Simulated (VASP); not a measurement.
Write the native input for VASP 6.6.1 that does the following.

| Property | Result |
| --- | --- |
| Task | single point |
| Functional | LDA |
| Potentials or basis | VASP PAW LDA potentials, release 64 (B, As) |
| Cutoff | 520 eV |
| k mesh | 3 × 3 × 3 |
| Occupations | gaussian, width 0.1 eV |
| Spin | no spin polarisation |
| Dipole correction | no |
| Further INCAR settings | LREAL = Auto; ALGO = Normal; EDIFF = 1e-07; NBANDS = 44 |

The structure of B7As8 (a cell with a defect) lies in POSCAR:

```
B7As8
1.0
    0.0000000000      4.7318640000      4.7318640000
    4.7318640000      0.0000000000      4.7318640000
    4.7318640000      4.7318640000      0.0000000000
B As
7 8
Direct
    0.0019164752     -0.0012290083     -0.0002923795
    0.0018470522     -0.0011813526      0.4997502041
    0.0018571962      0.4986874094      0.4997947955
    0.5019722672     -0.0011647630     -0.0003477488
    0.5019105579     -0.0012623989      0.4997181872
    0.5019848415      0.4986941721     -0.0003495451
    0.5019104522      0.4987472167      0.4997193495
    0.1262633499      0.1258315962      0.1240496346
    0.1271232647      0.1236595135      0.6246673615
    0.1262766639      0.6230157925      0.1240976072
    0.1261548303      0.6231338221      0.6267681193
    0.6268909039      0.1236579285      0.1249373397
    0.6268195789      0.1237155168      0.6246170642
    0.6289330167      0.6231300181      0.1239618256
    0.6268281379      0.6239567536      0.6246241439
```

One way to write it, as run:

INCAR

```
SYSTEM = B7As8
  PREC = Accurate
  ENCUT = 520
  EDIFF = 1E-7
  ISMEAR = 0
  SIGMA = 0.1
  LREAL = Auto
  LASPH = .TRUE.
  NELM = 80
  ALGO = Normal
  ISIF = 2
  LWAVE = .FALSE.
  LCHARG = .FALSE.
  GGA = CA
  NBANDS = 44
```

KPOINTS

```
regular mesh
0
G
  3 3 3
  0 0 0
```

Potentials or basis: VASP PAW LDA potentials, release 64 (B, As).

The run is started by

```bash
$ cat potpaw_LDA.64/B/POTCAR potpaw_LDA.64/As/POTCAR > POTCAR
$ mpirun -np 1 vasp_std > vasp.out
```

It gave:

- Pressure: -0.9 GPa
- Largest force: 0.049 eV/Å
- Band gap on the k mesh: zero (an odd number of electrons rules out a gap without spin polarisation)

Caveat: the k points lie up to 0.38 Å⁻¹ apart, too coarse for converged energies and pressures of a metal; an odd number of electrons without spin polarisation forces a metal; a magnetic or distorted state may lie lower.

Wall time 110 s on 1 thread of Intel(R) Xeon(R) 6975P-C (Granite Rapids) (shared host), peak memory 0.31 GiB.
